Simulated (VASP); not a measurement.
# MgSi (P4/mmm) in VASP: single point with r2SCAN

Aim: the single point of MgSi with r2SCAN.

All numbers are computed with VASP 6.6.1; they aren't measurements. Logs are shortened: lines on timing, memory, paths and dates and some standing lists are left out, and cuts for length are marked.

### Step 1. The cell of the first run

The structure is tetragonal, space group P4/mmm (No. 123). The conventional cell has a = 2.908 Å, b = 2.908 Å, c = 4.103 Å, α = 90.00°, β = 90.00°, γ = 90.00°. Within 3.8 Å of Mg (site symmetry 4/mmm) lie 8 Si at 2.90 Å and 4 Mg at 2.91 Å. Si (site symmetry 4/mmm) has 8 Mg at 2.90 Å and 4 Si at 2.91 Å within 3.8 Å.

### Step 2. Single point, r2SCAN

Input file POSCAR:

```
MgSi
1.0
    2.9083940000      0.0000000000      0.0000000000
    0.0000000000      2.9083940000      0.0000000000
    0.0000000000      0.0000000000      4.1034270000
Mg Si
1 1
Direct
    0.0000000000      0.0000000000      0.0000000000
    0.5000000000      0.5000000000      0.5000000000
```

Input file INCAR.step1:

```
SYSTEM = MgSi
  ALGO = Normal
  EDIFF = 1E-5
  ENCUT = 660
  GGA = PE
  GGA_COMPAT = .False.
  ISMEAR = 0
  LASPH = .True.
  LCHARG = .False.
  LREAL = .False.
  LWAVE = .True.
  NBANDS = 10
  NELM = 120
  PREC = Accurate
  SIGMA = 0.15
```

Input file INCAR.step2:

```
SYSTEM = MgSi
  ALGO = Normal
  EDIFF = 1E-6
  ENCUT = 660
  GGA_COMPAT = .False.
  ISIF = 2
  ISMEAR = 0
  ISTART = 1
  LASPH = .True.
  LCHARG = .True.
  LELF = .True.
  LMIXTAU = .True.
  LREAL = .False.
  LVHAR = .True.
  LWAVE = .False.
  METAGGA = R2SCAN
  NBANDS = 10
  NELM = 120
  PREC = Accurate
  SIGMA = 0.15
```

Input file KPOINTS:

```
k-points
0
Gamma
  5 5 4
  0 0 0
```

Potentials or basis: VASP PAW PBE potentials, release 64 (Mg, Si).

On the command line:

```console
cat potpaw_PBE.64/Mg/POTCAR potpaw_PBE.64/Si/POTCAR > POTCAR
cp INCAR.step1 INCAR
mpirun -np 1 vasp_std > vasp.out
cp INCAR.step2 INCAR
mpirun -np 1 vasp_std > vasp.out
```

OUTCAR:

```text
SYSTEM = MgSi
   EDIFF = 1E-6
   ENCUT = 660
   ISIF = 2
   ISMEAR = 0
   ISTART = 1
   LASPH = .True.
   LREAL = .False.
   METAGGA = R2SCAN
   NELM = 120
   PREC = Accurate

 ion  position               nearest neighbor table
   1  0.000  0.000  0.000-   2 2.90   2 2.90   2 2.90   2 2.90   2 2.90   2 2.90   2 2.90   2 2.90

   2  0.500  0.500  0.500-   1 2.90   1 2.90   1 2.90   1 2.90   1 2.90   1 2.90   1 2.90   1 2.90

  LATTYP: Found a simple tetragonal cell.
 ALAT       =     2.9083940000
 C/A-ratio  =     1.4108910278

  Lattice vectors:

 A1 = (   2.9083940000,   0.0000000000,   0.0000000000)
 A2 = (   0.0000000000,   2.9083940000,   0.0000000000)
 A3 = (   0.0000000000,   0.0000000000,   4.1034270000)

Analysis of symmetry for initial positions (statically):
=====================================================================
 Subroutine PRICEL returns:
 Original cell was already a primitive cell.

 Routine SETGRP: Setting up the symmetry group for a
 simple tetragonal supercell.

 Subroutine GETGRP returns: Found 16 space group operations
 (whereof 16 operations were pure point group operations)
 out of a pool of 16 trial point group operations.

The static configuration has the point symmetry D_4h.

Analysis of symmetry for dynamics (positions and initial velocities):
=====================================================================
 Subroutine PRICEL returns:
 Original cell was already a primitive cell.

 Routine SETGRP: Setting up the symmetry group for a
 simple tetragonal supercell.

 Subroutine GETGRP returns: Found 16 space group operations
 (whereof 16 operations were pure point group operations)
 out of a pool of 16 trial point group operations.

The dynamic configuration has the point symmetry D_4h.

 Subroutine INISYM returns: Found 16 space group operations
 (whereof 16 operations are pure point group operations),
 and found     1 'primitive' translations

----------------------------------------------------------------------------------------

                                     Primitive cell

  volume of cell :      34.7099

  direct lattice vectors                    reciprocal lattice vectors
     2.908394000  0.000000000  0.000000000     0.343832369  0.000000000  0.000000000
     0.000000000  2.908394000  0.000000000     0.000000000  0.343832369  0.000000000
     0.000000000  0.000000000  4.103427000     0.000000000  0.000000000  0.243698743

  length of vectors
     2.908394000  2.908394000  4.103427000     0.343832369  0.343832369  0.243698743

  position of ions in fractional coordinates (direct lattice)
     0.000000000  0.000000000  0.000000000
     0.500000000  0.500000000  0.500000000

  ion indices of the primitive-cell ions
   primitive index   ion index
                 1           1
                 2           2

----------------------------------------------------------------------------------------

 KPOINTS: k-points

Automatic generation of k-mesh.
 Grid dimensions read from file:
 generate k-points for:    5    5    4

 Generating k-lattice:

  Cartesian coordinates                     Fractional coordinates (reciprocal lattice)
     0.068766474  0.000000000  0.000000000     0.200000000  0.000000000  0.000000000
     0.000000000  0.068766474  0.000000000     0.000000000  0.200000000  0.000000000
     0.000000000  0.000000000  0.060924686     0.000000000  0.000000000  0.250000000

  Length of vectors
     0.068766474  0.068766474  0.060924686

  Shift w.r.t. Gamma in fractional coordinates (k-lattice)
     0.000000000  0.000000000  0.000000000

 Subroutine IBZKPT returns following result:
 ===========================================

 Found     18 irreducible k-points:

 Following reciprocal coordinates:
            Coordinates               Weight
  0.000000  0.000000  0.000000      1.000000
  0.200000  0.000000  0.000000      4.000000
  0.400000  0.000000  0.000000      4.000000
  0.200000  0.200000  0.000000      4.000000
  0.400000  0.200000  0.000000      8.000000
  0.400000  0.400000  0.000000      4.000000
[... 10 lines left out ...]
  0.400000  0.200000  0.500000      8.000000
  0.400000  0.400000  0.500000      4.000000
   k-points           NKPTS =     18   k-points in BZ     NKDIM =     18   number of bands    NBANDS=     10
   number of dos      NEDOS =    301   number of ions     NIONS =      2
   total plane-waves  NPLWV =  20736
   dimension x,y,z NGX =    24 NGY =   24 NGZ =   36
   dimension x,y,z NGXF=    48 NGYF=   48 NGZF=   72
   ions per type =               1   1
   NGX,Y,Z   is equivalent  to a cutoff of  13.72, 13.72, 14.59 a.u.
   NGXF,Y,Z  is equivalent  to a cutoff of  27.44, 27.44, 29.17 a.u.
 SYSTEM =  MgSi
   PREC   = accura    normal or accurate (medium, high low for compatibility)
   ISTART =      1    job   : 0-new  1-cont  2-samecut
   ICHARG =      0    charge: 1-file 2-atom 10-const
   ISPIN  =      1    spin polarized calculation?
   LNONCOLLINEAR =      F non collinear calculations
   LSORBIT =      F    spin-orbit coupling
   LASPH  =      T    aspherical Exc in radial PAW
   ENCUT  =  660.0 eV  48.51 Ry    6.96 a.u.   6.09  6.09  8.60*2*pi/ulx,y,z
   NELM   =    120;   NELMIN=  2; NELMDL=  0     # of ELM steps
   EDIFF  = 0.1E-05   stopping-criterion for ELM
   LREAL  =      F    real-space projection
   EDIFFG = 0.1E-04   stopping-criterion for IOM
   NSW    =      0    number of steps for IOM
   IBRION =     -1    ionic relax: 0-MD 1-quasi-New 2-CG
   NFREE  =      0    steps in history (QN), initial steepest desc. (CG)
   ISIF   =      2    stress and relaxation
   ISYM   =      2    0-nonsym 1-usesym 2-fastsym
   POTIM  = 0.5000    time-step for ionic-motion
   TEBEG  =    0.0;   TEEND  =   0.0 temperature during run
   PSTRESS=    0.0 pullay stress
   NELECT =       6.0000    total number of electrons
   NUPDOWN=      -1.0000    fix difference up-down
   EMIN   =  10.00;   EMAX   =-10.00  energy-range for DOS
   EFERMI =   0.00;   METHOD = LEGACY
   ISMEAR =     0;   SIGMA  =   0.15  broadening in eV -4-tet -1-fermi 0-gaus
   EFERMI_NEDOS =   21; number of points for ismear=-14 and -15
   IALGO  =     38    algorithm
   IMIX   =      4    mixing-type and parameters
     AMIX     =   0.40;   BMIX     =  1.00
     AMIX_MAG =   1.60;   BMIX_MAG =  1.00
  volume/ion in A,a.u.               =      17.35       117.12
  Fermi-wavevector in a.u.,A,eV,Ry     =   0.911957  1.723348 11.315488  0.831665
  Thomas-Fermi vector in A             =   2.036296
   LORBIT       =      0    0 simple, 1 ext, 2 COOP (PROOUT), +10 PAW based schemes
   METAGGA = R2SCAN    functional components
   LHFCALC =     F    Hartree Fock is set to
   AEXX    =    0.0000 exact exchange contribution
   IVDW    =     0    specifies the selected vdW correction
   LEPSILON=     F    determine dielectric tensor
   LRPA    =     F    only Hartree local field effects (RPA)
 non-spin polarized calculation
 Gauss-broadening in eV      SIGMA  =   0.15
  energy-cutoff  :      660.00
  volume of cell :       34.71
 maximum number of plane-waves:      1356
   NGX = 13   NGY = 13   NGZ = 17

 number of electron       6.0000000 magnetization

 Free energy of the ion-electron system (eV)
  ---------------------------------------------------
  ext. energy  EPLUGINS =         0.00000000
  ---------------------------------------------------
  free energy    TOTEN  =       -12.48265030 eV

  energy without entropy =      -12.46419451  energy(sigma->0) =      -12.47342240

 E-fermi :   6.2049     XC(G=0): -10.4788

 val. band max:        6.1485808819   @ k =   0.2000   0.0000   0.0000
 cond. band min:       6.2383123248   @ k =   0.2000   0.2000   0.2500
 fundamental gap:      0.0897314429
 Fermi energy:         6.2048571034

 k-point     1 :       0.0000    0.0000    0.0000
  band No.  band energies     occupation
      1      -5.7499      2.00000
      2       3.1219      2.00000
      3       5.3046      2.00000
      4      10.8302      0.00000
      5      10.8302      0.00000
      6      11.8568      0.00000
      7      15.4269      0.00000
      8      19.4270      0.00000
      9      19.4270      0.00000
     10      19.9285      0.00000

 k-point     2 :       0.2000    0.0000    0.0000
  band No.  band energies     occupation
      1      -5.0391      2.00000
      2       3.7486      2.00000
      3       5.6762      2.00000
      4       6.1486      1.40429
      5      11.3901      0.00000
      6      14.1296      0.00000
      7      14.5578      0.00000
      8      16.1094      0.00000
      9      20.0757      0.00000
     10      20.1008      0.00000

 k-point     3 :       0.4000    0.0000    0.0000
  band No.  band energies     occupation
      1      -3.0396      2.00000
      2       1.1460      2.00000
      3       5.4200      2.00000
      4       8.0533      0.00000
      5      10.1893      0.00000
      6      11.9509      0.00000
      7      12.7869      0.00000
      8      16.2238      0.00000
      9      18.1158      0.00000
     10      20.2387      0.00000

 k-point     4 :       0.2000    0.2000    0.0000
  band No.  band energies     occupation
      1      -4.3316      2.00000
      2       4.3792      2.00000
      3       5.8918      1.99683
      4       6.5486      0.00119
      5       7.3658      0.00000
      6      15.1422      0.00000
      7      15.2452      0.00000
      8      15.5681      0.00000
      9      17.1949      0.00000
     10      18.7478      0.00000
[... 144 lines left out ...]
 k-point    16 :       0.2000    0.2000    0.5000
  band No.  band energies     occupation
      1      -3.3003      2.00000
      2       0.0835      2.00000
      3       6.7224      0.00000
      4       7.9861      0.00000
      5      10.4735      0.00000
      6      11.7422      0.00000
      7      15.7145      0.00000
      8      16.6815      0.00000
      9      18.1694      0.00000
     10      20.3317      0.00000

 k-point    17 :       0.4000    0.2000    0.5000
  band No.  band energies     occupation
      1      -1.3488      2.00000
      2       2.0072      2.00000
      3       2.7105      2.00000
      4       6.4435      0.02446
      5       9.1345      0.00000
      6      12.7258      0.00000
      7      13.7610      0.00000
      8      16.9333      0.00000
      9      18.6473      0.00000
     10      18.6855      0.00000

 k-point    18 :       0.4000    0.4000    0.5000
  band No.  band energies     occupation
      1       0.6471      2.00000
      2       3.8932      2.00000
      3       3.9704      2.00000
      4       5.0118      2.00000
      5       7.8115      0.00000
      6       8.4517      0.00000
      7       9.4427      0.00000
      8      13.6974      0.00000
      9      19.4139      0.00000
     10      20.6284      0.00000

------------------------ aborting loop because EDIFF is reached ----------------------------------------

  FORCE on cell =-STRESS in cart. coord.  units (eV):
  Direction    XX          YY          ZZ          XY          YZ          ZX
  --------------------------------------------------------------------------------------
  -------------------------------------------------------------------------------------
  Total       -0.3863510     -0.3863510      0.0612149      0.0000000      0.0000000     -0.0000000
  in kB      -17.8336177    -17.8336177      2.8256248      0.0000000      0.0000000     -0.0000000
  external PRESSURE =     -10.9472035 kB  Pullay stress =       0.0000000 kB

 VOLUME and BASIS-vectors are now :
 -----------------------------------------------------------------------------
  energy-cutoff  :      660.00
  volume of cell :       34.71
      direct lattice vectors                 reciprocal lattice vectors
     2.908394000  0.000000000  0.000000000     0.343832369  0.000000000  0.000000000
     0.000000000  2.908394000  0.000000000     0.000000000  0.343832369  0.000000000
     0.000000000  0.000000000  4.103427000     0.000000000  0.000000000  0.243698743

 POSITION                                       TOTAL-FORCE (eV/Angst)
 -----------------------------------------------------------------------------------
      0.00000      0.00000      0.00000         0.000000      0.000000      0.000000
      1.45420      1.45420      2.05171         0.000000      0.000000      0.000000
 -----------------------------------------------------------------------------------
    total drift:                               -0.000000     -0.000000     -0.000000

  FREE ENERGIE OF THE ION-ELECTRON SYSTEM (eV)
  ---------------------------------------------------
  free  energy   TOTEN  =       -12.4826502960 eV

  energy  without entropy=      -12.4641945134  energy(sigma->0) =      -12.47342240
```

It took 32 s on 1 thread of Intel Xeon 8481C, shared host; peak memory 0.16 GiB.

What came out:

| Quantity | Value |
| --- | --- |
| Free energy | -12.4827 eV |
| Pressure | -1.1 GPa |
| Band gap on the k mesh | zero (bands 3 and 4 overlap by 6.32 eV) |

Caveat: the k points lie up to 0.43 Å⁻¹ apart, too coarse for converged energies and pressures of a metal; the PAW data sets were made with another functional, which shifts forces and pressure a little.

The gap in the log of VASP goes by the Fermi energy; the results here count the filled bands.